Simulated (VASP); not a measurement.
# Ce (Fm-3m) in VASP: further runs

Runs on Ce. Level: LDA. Tasks: single point.

Everything below comes from runs of VASP 6.6.1. Logs are shortened: lines on timing, memory, paths and dates and some standing lists are left out, and cuts for length are marked.

**1. The cell of the first run**

The structure is cubic, space group Fm-3m (No. 225). The conventional cell has a = 4.530 Å, b = 4.530 Å, c = 4.530 Å, α = 90.00°, β = 90.00°, γ = 90.00°. Within 4.2 Å of Ce (site symmetry m-3m) lie 12 Ce at 3.20 Å.

**2. Single point, LDA**

File INCAR:

```
SYSTEM = Ce
  ALGO = Normal
  EDIFF = 1E-6
  ENCUT = 500
  GGA = CA
  GGA_COMPAT = .False.
  ISIF = 2
  ISMEAR = 1
  LASPH = .True.
  LCHARG = .False.
  LMAXMIX = 6
  LREAL = .False.
  LWAVE = .False.
  NBANDS = 12
  NELM = 200
  PREC = Accurate
  SIGMA = 0.2
```

File KPOINTS:

```
k-points
0
Gamma
  12 12 12
  0 0 0
```

File POSCAR:

```
Ce
1.0
    0.0000000000      2.2649297842      2.2649297842
    2.2649297842      0.0000000000      2.2649297842
    2.2649297842      2.2649297842      0.0000000000
Ce
1
Direct
    0.0000000000      0.0000000000      0.0000000000
```

Potentials or basis: VASP PAW LDA potentials, release 64 (Ce).

Run with:

```
cat potpaw_LDA.64/Ce/POTCAR > POTCAR
mpirun -np 1 vasp_std > vasp.out
```

OUTCAR:

```text
SYSTEM = Ce
   EDIFF = 1E-6
   ENCUT = 500
   GGA = CA
   ISIF = 2
   ISMEAR = 1
   LASPH = .True.
   LREAL = .False.
   NELM = 200
   PREC = Accurate

 ion  position               nearest neighbor table
   1  0.000  0.000  0.000-

  LATTYP: Found a face centered cubic cell.
 ALAT       =     4.5298595684

  Lattice vectors:

 A1 = (   0.0000000000,   2.2649297842,   2.2649297842)
 A2 = (   2.2649297842,   0.0000000000,   2.2649297842)
 A3 = (   2.2649297842,   2.2649297842,   0.0000000000)

Analysis of symmetry for initial positions (statically):
=====================================================================
 Subroutine PRICEL returns:
 Original cell was already a primitive cell.

 Routine SETGRP: Setting up the symmetry group for a
 face centered cubic supercell.

 Subroutine GETGRP returns: Found 48 space group operations
 (whereof 48 operations were pure point group operations)
 out of a pool of 48 trial point group operations.

The static configuration has the point symmetry O_h .

Analysis of symmetry for dynamics (positions and initial velocities):
=====================================================================
 Subroutine PRICEL returns:
 Original cell was already a primitive cell.

 Routine SETGRP: Setting up the symmetry group for a
 face centered cubic supercell.

 Subroutine GETGRP returns: Found 48 space group operations
 (whereof 48 operations were pure point group operations)
 out of a pool of 48 trial point group operations.

The dynamic configuration has the point symmetry O_h .

 Subroutine INISYM returns: Found 48 space group operations
 (whereof 48 operations are pure point group operations),
 and found     1 'primitive' translations

----------------------------------------------------------------------------------------

                                     Primitive cell

  volume of cell :      23.2378

  direct lattice vectors                    reciprocal lattice vectors
     0.000000000  2.264929784  2.264929784    -0.220757395  0.220757395  0.220757395
     2.264929784  0.000000000  2.264929784     0.220757395 -0.220757395  0.220757395
     2.264929784  2.264929784  0.000000000     0.220757395  0.220757395 -0.220757395

  length of vectors
     3.203094419  3.203094419  3.203094419     0.382363025  0.382363025  0.382363025

  position of ions in fractional coordinates (direct lattice)
     0.000000000  0.000000000  0.000000000

  ion indices of the primitive-cell ions
   primitive index   ion index
                 1           1

----------------------------------------------------------------------------------------

 KPOINTS: k-points

Automatic generation of k-mesh.
 Grid dimensions read from file:
 generate k-points for:   12   12   12

 Generating k-lattice:

  Cartesian coordinates                     Fractional coordinates (reciprocal lattice)
    -0.018396450  0.018396450  0.018396450     0.083333333  0.000000000  0.000000000
     0.018396450 -0.018396450  0.018396450     0.000000000  0.083333333  0.000000000
     0.018396450  0.018396450 -0.018396450     0.000000000  0.000000000  0.083333333

  Length of vectors
     0.031863585  0.031863585  0.031863585

  Shift w.r.t. Gamma in fractional coordinates (k-lattice)
     0.000000000  0.000000000  0.000000000

 Subroutine IBZKPT returns following result:
 ===========================================

 Found     72 irreducible k-points:

 Following reciprocal coordinates:
            Coordinates               Weight
  0.000000  0.000000  0.000000      1.000000
  0.083333  0.000000  0.000000      8.000000
  0.166667  0.000000  0.000000      8.000000
  0.250000  0.000000  0.000000      8.000000
  0.333333  0.000000  0.000000      8.000000
  0.416667  0.000000  0.000000      8.000000
[... 16 lines left out ...]
  0.500000  0.166667  0.000000     24.000000
 -0.416667  0.166667  0.000000     24.000000
 [... further k-points ...]
   k-points           NKPTS =     72   k-points in BZ     NKDIM =     72   number of bands    NBANDS=     12
   number of dos      NEDOS =    301   number of ions     NIONS =      1
   total plane-waves  NPLWV =  13824
   dimension x,y,z NGX =    24 NGY =   24 NGZ =   24
   dimension x,y,z NGXF=    48 NGYF=   48 NGZF=   48
   ions per type =               1
   NGX,Y,Z   is equivalent  to a cutoff of  12.46, 12.46, 12.46 a.u.
   NGXF,Y,Z  is equivalent  to a cutoff of  24.91, 24.91, 24.91 a.u.
 SYSTEM =  Ce
   PREC   = accura    normal or accurate (medium, high low for compatibility)
   ISTART =      0    job   : 0-new  1-cont  2-samecut
   ICHARG =      2    charge: 1-file 2-atom 10-const
   ISPIN  =      1    spin polarized calculation?
   LNONCOLLINEAR =      F non collinear calculations
   LSORBIT =      F    spin-orbit coupling
   LASPH  =      T    aspherical Exc in radial PAW
   ENCUT  =  500.0 eV  36.75 Ry    6.06 a.u.   5.84  5.84  5.84*2*pi/ulx,y,z
   NELM   =    200;   NELMIN=  2; NELMDL= -5     # of ELM steps
   EDIFF  = 0.1E-05   stopping-criterion for ELM
   LREAL  =      F    real-space projection
   EDIFFG = 0.1E-04   stopping-criterion for IOM
   NSW    =      0    number of steps for IOM
   IBRION =     -1    ionic relax: 0-MD 1-quasi-New 2-CG
   NFREE  =      0    steps in history (QN), initial steepest desc. (CG)
   ISIF   =      2    stress and relaxation
   ISYM   =      2    0-nonsym 1-usesym 2-fastsym
   POTIM  = 0.5000    time-step for ionic-motion
   TEBEG  =    0.0;   TEEND  =   0.0 temperature during run
   PSTRESS=    0.0 pullay stress
   NELECT =      12.0000    total number of electrons
   NUPDOWN=      -1.0000    fix difference up-down
   EMIN   =  10.00;   EMAX   =-10.00  energy-range for DOS
   EFERMI =   0.00;   METHOD = LEGACY
   ISMEAR =     1;   SIGMA  =   0.20  broadening in eV -4-tet -1-fermi 0-gaus
   EFERMI_NEDOS =   21; number of points for ismear=-14 and -15
   IALGO  =     38    algorithm
   IMIX   =      4    mixing-type and parameters
     AMIX     =   0.40;   BMIX     =  1.00
     AMIX_MAG =   1.60;   BMIX_MAG =  1.00
  volume/ion in A,a.u.               =      23.24       156.82
  Fermi-wavevector in a.u.,A,eV,Ry     =   1.313421  2.482005 23.471054  1.725074
  Thomas-Fermi vector in A             =   2.443745
   LORBIT       =      0    0 simple, 1 ext, 2 COOP (PROOUT), +10 PAW based schemes
   GGA     = CA    functional components
   LHFCALC =     F    Hartree Fock is set to
   AEXX    =    0.0000 exact exchange contribution
   IVDW    =     0    specifies the selected vdW correction
   LEPSILON=     F    determine dielectric tensor
   LRPA    =     F    only Hartree local field effects (RPA)
 non-spin polarized calculation
 Methfessel and Paxton  Order N= 1 SIGMA  =   0.20
  energy-cutoff  :      500.00
  volume of cell :       23.24
 maximum number of plane-waves:       609
   NGX = 11   NGY = 11   NGZ = 11

 number of electron      12.0000000 magnetization

 Free energy of the ion-electron system (eV)
  ---------------------------------------------------
  ext. energy  EPLUGINS =         0.00000000
  ---------------------------------------------------
  free energy    TOTEN  =        -6.89899485 eV

  energy without entropy =       -6.90468856  energy(sigma->0) =       -6.90089275

 E-fermi :  10.6818     XC(G=0): -12.1441

 val. band max:       10.6723177720   @ k =   0.2500   0.0833   0.0000
 cond. band min:      10.6842960928   @ k =  -0.2500   0.3333   0.0833
 fundamental gap:      0.0119783208
 Fermi energy:        10.6818303503

 k-point     1 :       0.0000    0.0000    0.0000
  band No.  band energies     occupation
      1     -24.1620      2.00000
      2      -4.6619      2.00000
      3      -4.6619      2.00000
      4      -4.6619      2.00000
      5       8.2369      2.00000
      6      10.2847      2.01674
      7      11.0430     -0.02843
      8      11.0430     -0.02843
      9      11.0430     -0.02843
     10      11.9662     -0.00000
     11      11.9662     -0.00000
     12      11.9662     -0.00000

 k-point     2 :       0.0833    0.0000    0.0000
  band No.  band energies     occupation
      1     -24.1110      2.00000
      2      -4.9948      2.00000
      3      -4.6981      2.00000
      4      -4.6981      2.00000
      5       8.6051      2.00000
      6      10.1723      2.00187
      7      11.0066     -0.04395
      8      11.0553     -0.02395
      9      11.0553     -0.02395
     10      11.7111     -0.00000
     11      11.7111     -0.00000
     12      11.9682     -0.00000

 k-point     3 :       0.1667    0.0000    0.0000
  band No.  band energies     occupation
      1     -23.9698      2.00000
      2      -5.8308      2.00000
      3      -4.7954      2.00000
      4      -4.7954      2.00000
      5       9.1680      2.00000
      6      10.2438      2.00825
      7      10.9067     -0.06738
      8      11.0928     -0.01334
      9      11.0928     -0.01334
     10      11.4651     -0.00000
     11      11.4651     -0.00000
     12      11.9736     -0.00000
[... 286 lines left out ...]
 k-point    23 :       0.5000    0.1667    0.0000
  band No.  band energies     occupation
      1     -23.2601      2.00000
      2      -8.2790      2.00000
      3      -5.8821      2.00000
      4      -5.4251      2.00000
      5       9.0612      2.00000
      6      10.1053      2.00035
      7      10.9562     -0.06549
      8      11.1477     -0.00479
      9      11.4459     -0.00000
     10      11.5112     -0.00000
     11      11.7062     -0.00000
     12      11.7408     -0.00000

 k-point    24 :      -0.4167    0.1667    0.0000
  band No.  band energies     occupation
      1     -23.2439      2.00000
      2      -8.3194      2.00000
      3      -6.0242      2.00000
      4      -5.3308      2.00000
      5       9.2430      2.00000
      6      10.0120      2.00002
      7      11.0583     -0.02296
      8      11.1150     -0.00902
      9      11.4106     -0.00000
     10      11.5536     -0.00000
     11      11.7929     -0.00000
     12      11.8228     -0.00000

 [... further k-points ...]

------------------------ aborting loop because EDIFF is reached ----------------------------------------

  FORCE on cell =-STRESS in cart. coord.  units (eV):
  Direction    XX          YY          ZZ          XY          YZ          ZX
  --------------------------------------------------------------------------------------
  -------------------------------------------------------------------------------------
  Total       -0.1423033     -0.1423033     -0.1423033      0.0000000      0.0000000      0.0000000
  in kB       -9.8114084     -9.8114084     -9.8114084      0.0000000      0.0000000      0.0000000
  external PRESSURE =      -9.8114084 kB  Pullay stress =       0.0000000 kB

 VOLUME and BASIS-vectors are now :
 -----------------------------------------------------------------------------
  energy-cutoff  :      500.00
  volume of cell :       23.24
      direct lattice vectors                 reciprocal lattice vectors
     0.000000000  2.264929784  2.264929784    -0.220757395  0.220757395  0.220757395
     2.264929784  0.000000000  2.264929784     0.220757395 -0.220757395  0.220757395
     2.264929784  2.264929784  0.000000000     0.220757395  0.220757395 -0.220757395

 POSITION                                       TOTAL-FORCE (eV/Angst)
 -----------------------------------------------------------------------------------
      0.00000      0.00000      0.00000         0.000000      0.000000      0.000000
 -----------------------------------------------------------------------------------
    total drift:                               -0.000000      0.000000      0.000000

  FREE ENERGIE OF THE ION-ELECTRON SYSTEM (eV)
  ---------------------------------------------------
  free  energy   TOTEN  =        -6.8989948483 eV

  energy  without entropy=       -6.9046885589  energy(sigma->0) =       -6.90089275
```

It took 53 s on 1 thread of Intel Xeon 8259CL, shared host; peak memory 0.12 GiB.

Results:

```yaml
Free_energy: -6.8990 eV
Pressure: -1.0 GPa
Band_gap_on_the_k_mesh: zero (bands 6 and 7 overlap by 0.31 eV)
```

Caveat: spin-orbit coupling is left out, which moves the levels of the heavy elements; semilocal functionals describe open f shells poorly, which spoils levels, moments and volumes. Spin polarisation is off, so any magnetic state and its effect on volume and gap are missing.

**3. Single point, LDA**

File INCAR:

```
PREC = Accurate ; ENCUT = 500
EDIFF = 1E-6 ; ISMEAR = 1
SIGMA = 0.3 ; LREAL = False
LASPH = True ; NELM = 200
ALGO = Normal ; ISIF = 2
LWAVE = False ; LCHARG = False
NBANDS = 12 ; GGA_COMPAT = False
LMAXMIX = 6
```

File KPOINTS:

```
regular mesh
0
Gamma
  12 12 12
```

POSCAR is that of step 2.

Potentials or basis: VASP PAW LDA potentials, release 64 (Ce).

Run with:

```
cat potpaw_LDA.64/Ce/POTCAR > POTCAR
mpirun -np 1 vasp_std > vasp.out
```

Run time: 57 s. Hardware: 1 thread of Intel Xeon 8259CL, shared host; peak memory 0.12 GiB.

It converged, with:

```yaml
Free_energy: -6.8920 eV
Pressure: -1.2 GPa
Band_gap_on_the_k_mesh: zero (bands 6 and 7 overlap by 0.30 eV)
```

Levels at points of the mesh, in eV from the Fermi level:
| k point | band 4 | band 5 | band 6 | band 7 | band 8 | band 9 |
| --- | --- | --- | --- | --- | --- | --- |
| (0.00, 0.00, 0.00) | -15.33 | -2.42 | -0.39 | 0.36 | 0.36 | 0.36 |
| (0.50, 0.00, 0.00) | -15.84 | -2.26 | -0.29 | 0.44 | 0.44 | 0.88 |
| (0.50, 0.50, 0.00) | -16.78 | -3.42 | -2.77 | 0.49 | 0.67 | 0.67 |

Caveat: spin-orbit coupling is left out, which moves the levels of the heavy elements; semilocal functionals describe open f shells poorly, which spoils levels, moments and volumes.

(Part 1 of 2 ends here.)

The gap in the log of VASP goes by the Fermi energy; the results here count the filled bands.